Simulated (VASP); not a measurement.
Runs of VASP 6.6.1 on V. The structure is that of space group Fd-3m (No. 227), or close to it. The cells are those of the table. 

| task | level | potentials or basis | cell | cutoff (eV) | gap on the mesh (eV) | pressure (GPa) | moment (μB) |
| --- | --- | --- | --- | --- | --- | --- | --- |
| single point | PBE | VASP PAW PBE potentials, release 64 (V_sv) | a = 3.866 Å, angles 60.0°, 2 atoms | 520 | none | 0.3 | 3.75 |
| single point | PBE | VASP PAW PBE potentials, release 64 (V_sv) | a = 3.800 Å, angles 60.0°, 2 atoms | 520 | none | 3.7 | (a) |
| single point | PBE | VASP PAW PBE potentials, release 64 (V_sv) | a = 3.929 Å, angles 60.0°, 2 atoms | 520 | none | -2.5 | 3.83 |
| single point | PBE | VASP PAW PBE potentials, release 64 (V_sv) | a = 3.833 Å, angles 60.0°, 2 atoms | 520 | none | 1.9 | 3.69 |
| electric field gradients | LDA | VASP PAW LDA potentials, release 64 (V_sv) | a = 3.866 Å, angles 60.0°, 2 atoms | 520 | none | (b) | 2.07 |
| electric field gradients | PBE | VASP PAW PBE potentials, release 64 (V_sv) | a = 3.833 Å, angles 60.0°, 2 atoms | 520 | none | 1.9 | 3.69 |
| relaxation of cell and atoms | PBE | VASP PAW PBE potentials, release 64 (V_sv) | relaxed from a = 4.135 Å, angles 60.0°, 2 atoms | 600 | none | 0.0 | 3.75 |

Alike in all rows: spin collinear, ferromagnetic start; k mesh 10 × 10 × 10; smearing fermi-dirac 0.08 eV.

Task: Estimate the missing entries.

Result: (a) 3.62; (b) -9.2.

A gap of «none» marks levels without a gap at the run's occupations.

Time and hardware: 7 timed runs behind this (inputs of 2 atoms) took 41 s to 2.4 min of wall time each (median 50 s), on one MPI rank of Intel Xeon 6975P-C (Granite Rapids). Among them: PBE single point (4 runs), 41 to 50 s each; PBE cell relaxation, 2.4 min. Launch command: `mpirun -np 1 vasp_std > vasp.out`. This isn't a like-for-like benchmark. The hosts were shared, so the times are rough.
